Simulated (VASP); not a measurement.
# Mn (P6_3/mmc) in VASP: single point with LDA

Aim: the single point of Mn with LDA.

All numbers are computed with VASP 6.6.1; they aren't measurements. Logs are shortened: lines on timing, memory, paths and dates and some standing lists are left out, and cuts for length are marked.

### Step 1. The cell of the first run

It takes space group P6_3/mmc (No. 194, hexagonal). The conventional cell has a = 2.484 Å, b = 2.484 Å, c = 4.026 Å, α = 90.00°, β = 90.00°, γ = 120.00°. Mn (site symmetry -6m2) has 12 Mn at 2.47 to 2.48 Å within 3.3 Å.

This isn't the form of Mn at room conditions, which is a 58-atom cubic cell.

### Step 2. Single point, LDA, collinear spin, ferromagnetic start

The input, INCAR:

```
ALGO     = Normal         # electronic algorithm
EDIFF    = 1E-6           # SCF threshold, eV
ENCUT    = 500            # plane-wave cutoff, eV
GGA      = CA             # functional
GGA_COMPAT= F            
ISIF     = 2              # what is computed and relaxed
ISMEAR   = 1              # smearing method
ISPIN    = 2              # spin polarisation
LASPH    = T              # aspherical terms in the spheres
LCHARG   = T              # write CHGCAR
LELF     = T              # ELF
LMAXMIX  = 4              # l up to which the mixer works
LORBIT   = 11             # projections on sites
LREAL    = F              # projectors in reciprocal space
LVHAR    = T            
LWAVE    = F              # write WAVECAR
MAGMOM   = 5.2 5.2        # initial moments
NBANDS   = 24             # bands
NELM     = 200            # most SCF steps
PREC     = Accurate       # precision mode
SIGMA    = 0.02           # smearing width, eV
```

The input, KPOINTS:

```
k-points
0
Gamma
  11 11 6
```

The input, POSCAR:

```
Mn
1.0
    2.4836457700      0.0000000000      0.0000000000
   -1.2418228850      2.1509003308      0.0000000000
    0.0000000000      0.0000000000      4.0261950000
Mn
2
Direct
    0.6666666667      0.3333333333      0.7500000000
    0.3333333333      0.6666666667      0.2500000000
```

Potentials or basis: VASP PAW LDA potentials, release 64 (Mn_pv).

Started as:

```console
$ cat potpaw_LDA.64/Mn_pv/POTCAR > POTCAR
$ mpirun -np 1 vasp_std > vasp.out
```

OUTCAR:

```text
EDIFF = 1E-6
   ENCUT = 500
   GGA = CA
   ISIF = 2
   ISMEAR = 1
   ISPIN = 2
   LASPH = T
   LORBIT = 11
   LREAL = F
   NELM = 200
   PREC = Accurate

 ion  position               nearest neighbor table
   1  0.667  0.333  0.750-   2 2.47   2 2.47   2 2.47   2 2.47   2 2.47   2 2.47
   2  0.333  0.667  0.250-   1 2.47   1 2.47   1 2.47   1 2.47   1 2.47   1 2.47

  LATTYP: Found a hexagonal cell.
 ALAT       =     2.4836457700
 C/A-ratio  =     1.6210826232

  Lattice vectors:

 A1 = (   2.4836457700,   0.0000000000,   0.0000000000)
 A2 = (  -1.2418228850,   2.1509003308,   0.0000000000)
 A3 = (   0.0000000000,   0.0000000000,   4.0261950000)

Analysis of symmetry for initial positions (statically):
=====================================================================
 Subroutine PRICEL returns:
 Original cell was already a primitive cell.

 Routine SETGRP: Setting up the symmetry group for a
 hexagonal supercell.

 Subroutine GETGRP returns: Found 24 space group operations
 (whereof 12 operations were pure point group operations)
 out of a pool of 24 trial point group operations.

The static configuration has the point symmetry D_3d.
 The point group associated with its full space group is D_6h.

Analysis of symmetry for dynamics (positions and initial velocities):
=====================================================================
 Subroutine PRICEL returns:
 Original cell was already a primitive cell.

 Routine SETGRP: Setting up the symmetry group for a
 hexagonal supercell.

 Subroutine GETGRP returns: Found 24 space group operations
 (whereof 12 operations were pure point group operations)
 out of a pool of 24 trial point group operations.

The dynamic configuration has the point symmetry D_3d.
 The point group associated with its full space group is D_6h.

Analysis of structural, dynamic, and magnetic symmetry:
=====================================================================
 Subroutine PRICEL returns:
 Original cell was already a primitive cell.

 Routine SETGRP: Setting up the symmetry group for a
 hexagonal supercell.

 Subroutine GETGRP returns: Found 24 space group operations
 (whereof 12 operations were pure point group operations)
 out of a pool of 24 trial point group operations.

The overall configuration has the point symmetry D_3d.
 The point group associated with its full space group is D_6h.
[... 118 lines left out ...]
     AMIX     =   0.40;   BMIX     =  1.00
     AMIX_MAG =   1.60;   BMIX_MAG =  1.00
  volume/ion in A,a.u.               =      10.75        72.57
  Fermi-wavevector in a.u.,A,eV,Ry     =   1.743938  3.295565 41.379666  3.041320
  Thomas-Fermi vector in A             =   2.815914
   LORBIT       =     11    0 simple, 1 ext, 2 COOP (PROOUT), +10 PAW based schemes
   GGA     = CA    functional components
   LHFCALC =     F    Hartree Fock is set to
   AEXX    =    0.0000 exact exchange contribution
   IVDW    =     0    specifies the selected vdW correction
   LEPSILON=     F    determine dielectric tensor
   LRPA    =     F    only Hartree local field effects (RPA)
 spin polarized calculation
 Methfessel and Paxton  Order N= 1 SIGMA  =   0.02
  energy-cutoff  :      500.00
  volume of cell :       21.51
 maximum number of plane-waves:       569
 NGX is ok and might be reduce to    18

 number of electron      26.0000029 magnetization       0.0076611

 number of electron      26.0000029 magnetization      -0.0020401

 Free energy of the ion-electron system (eV)
  ---------------------------------------------------
  ext. energy  EPLUGINS =         0.00000000
  ---------------------------------------------------
  free energy    TOTEN  =       -20.20934831 eV

  energy without entropy =      -20.20945711  energy(sigma->0) =      -20.20938458

 E-fermi :  10.1490     XC(G=0): -14.3640

 val. band max:       10.1346058646   @ k =   0.1818   0.0909   0.0000
 cond. band min:      10.1536942249   @ k =   0.0909   0.0909   0.0000
 fundamental gap:      0.0190883602
 Fermi energy:        10.1490480073

 spin component 1

 k-point     1 :       0.0000    0.0000    0.0000
  band No.  band energies     occupation
      1     -37.7011      1.00000
      2     -37.0240      1.00000
      3     -37.0240      1.00000
      4     -36.9175      1.00000
      5     -36.9175      1.00000
      6     -36.9063      1.00000
[... 637 lines left out ...]
     23      32.5128      0.00000
     24      34.5870      0.00000

 [... further k-points ...]

 spin component 2

 k-point     1 :       0.0000    0.0000    0.0000
  band No.  band energies     occupation
      1     -37.7023      1.00000
      2     -37.0251      1.00000
      3     -37.0251      1.00000
      4     -36.9186      1.00000
      5     -36.9186      1.00000
      6     -36.9075      1.00000
[... 637 lines left out ...]
     23      32.5125      0.00000
     24      34.5866      0.00000

 [... further k-points ...]

------------------------ aborting loop because EDIFF is reached ----------------------------------------

  FORCE on cell =-STRESS in cart. coord.  units (eV):
  Direction    XX          YY          ZZ          XY          YZ          ZX
  --------------------------------------------------------------------------------------
  -------------------------------------------------------------------------------------
  Total       -2.6126332     -2.6126332     -2.6984417      0.0000000      0.0000000      0.0000000
  in kB     -194.6185708   -194.6185708   -201.0105595      0.0000000      0.0000000      0.0000000
  external PRESSURE =    -196.7492337 kB  Pullay stress =       0.0000000 kB

 VOLUME and BASIS-vectors are now :
 -----------------------------------------------------------------------------
  energy-cutoff  :      500.00
  volume of cell :       21.51
      direct lattice vectors                 reciprocal lattice vectors
     2.483645770  0.000000000  0.000000000     0.402633907  0.232460795  0.000000000
    -1.241822885  2.150900331  0.000000000     0.000000000  0.464921589  0.000000000
     0.000000000  0.000000000  4.026195000     0.000000000  0.000000000  0.248373464

 POSITION                                       TOTAL-FORCE (eV/Angst)
 -----------------------------------------------------------------------------------
      1.24182      0.71697      3.01965        -0.000000      0.000000      0.000000
     -0.00000      1.43393      1.00655         0.000000     -0.000000      0.000000
 -----------------------------------------------------------------------------------
    total drift:                               -0.000000      0.000000     -0.000000

  FREE ENERGIE OF THE ION-ELECTRON SYSTEM (eV)
  ---------------------------------------------------
  free  energy   TOTEN  =       -20.2093483108 eV

  energy  without entropy=      -20.2094571118  energy(sigma->0) =      -20.20938458

 total charge

# of ion       s       p       d       tot
------------------------------------------
    1        0.427   6.394   5.177  11.997
    2        0.427   6.394   5.177  11.997
--------------------------------------------------
tot          0.853  12.788  10.353  23.994

 magnetization (x)

# of ion       s       p       d       tot
------------------------------------------
    1        0.000  -0.000  -0.000  -0.000
    2        0.000  -0.000  -0.000  -0.000
--------------------------------------------------
tot          0.000  -0.000  -0.001  -0.001
```

OSZICAR:

```text
N       E                     dE             d eps       ncg     rms          rms(c)
DAV:   1     0.244077272159E+03    0.24408E+03   -0.14548E+04  6352   0.150E+03
DAV:   2    -0.822927091386E+01   -0.25231E+03   -0.24027E+03  6336   0.393E+02
DAV:   3    -0.177340893427E+02   -0.95048E+01   -0.94493E+01  6920   0.868E+01
DAV:   4    -0.178105669420E+02   -0.76478E-01   -0.76472E-01  6832   0.766E+00
DAV:   5    -0.178117270293E+02   -0.11601E-02   -0.11601E-02  6944   0.961E-01    0.302E+01
DAV:   6    -0.192993813579E+02   -0.14877E+01   -0.50543E+00  6504   0.304E+01    0.760E+00
DAV:   7    -0.200244607135E+02   -0.72508E+00   -0.28493E-01  7080   0.549E+00    0.576E+00
DAV:   8    -0.201711998999E+02   -0.14674E+00   -0.28973E-02  6744   0.229E+00    0.255E+00
DAV:   9    -0.202036308988E+02   -0.32431E-01   -0.22874E-02  6840   0.198E+00    0.795E-01
DAV:  10    -0.202087402583E+02   -0.51094E-02   -0.33765E-03  6528   0.615E-01    0.357E-01
DAV:  11    -0.202091848842E+02   -0.44463E-03   -0.32843E-04  7008   0.158E-01    0.172E-01
DAV:  12    -0.202093428003E+02   -0.15792E-03   -0.11557E-04  6616   0.122E-01    0.366E-02
DAV:  13    -0.202093484822E+02   -0.56819E-05   -0.11525E-05  6512   0.340E-02    0.110E-02
DAV:  14    -0.202093483108E+02    0.17140E-06   -0.14858E-06  3480   0.109E-02
   1 F= -.20209348E+02 E0= -.20209385E+02  d E =0.108801E-03  mag=     0.0003
```

It took 43 s on 1 thread of AMD EPYC 7R43 (Zen 3), shared host; peak memory 0.12 GiB.

What came out:

- Free energy: -20.2093 eV
- Pressure: -19.7 GPa
- Band gap on the k mesh: zero (filled and empty bands overlap)
- Net moment: 0.00 μB per cell
- Valence electrons inside the program's atomic spheres: Mn 12.00

Stress tensor (GPa, compression positive):
```
-19.46   0.00   0.00
  0.00 -19.46   0.00
  0.00   0.00 -20.10
```

Levels at points of the mesh, in eV from the Fermi level:
Spin up:
```
           k point  band 9  band 10  band 11  band 12  band 13  band 14  band 15  band 16  band 17  band 18
(0.00, 0.00, 0.00)   -0.98    -0.95    -0.95    -0.48    -0.48     0.05     0.05     0.81     1.61     1.61
(0.00, 0.00, 0.50)   -1.53    -1.53    -1.03    -1.03    -1.03    -1.03     1.18     1.18     1.18     1.18
```
Spin down:
```tsv
k point	band 10	band 11	band 12	band 13	band 14	band 15	band 16	band 17
(0.00, 0.00, 0.00)	-0.95	-0.95	-0.48	-0.48	0.05	0.05	0.81	1.61
(0.00, 0.00, 0.50)	-1.53	-1.03	-1.03	-1.03	-1.03	1.18	1.18	1.18
```

Caveat: the cell stands under tension; the moments typed at the start vanished in this run.
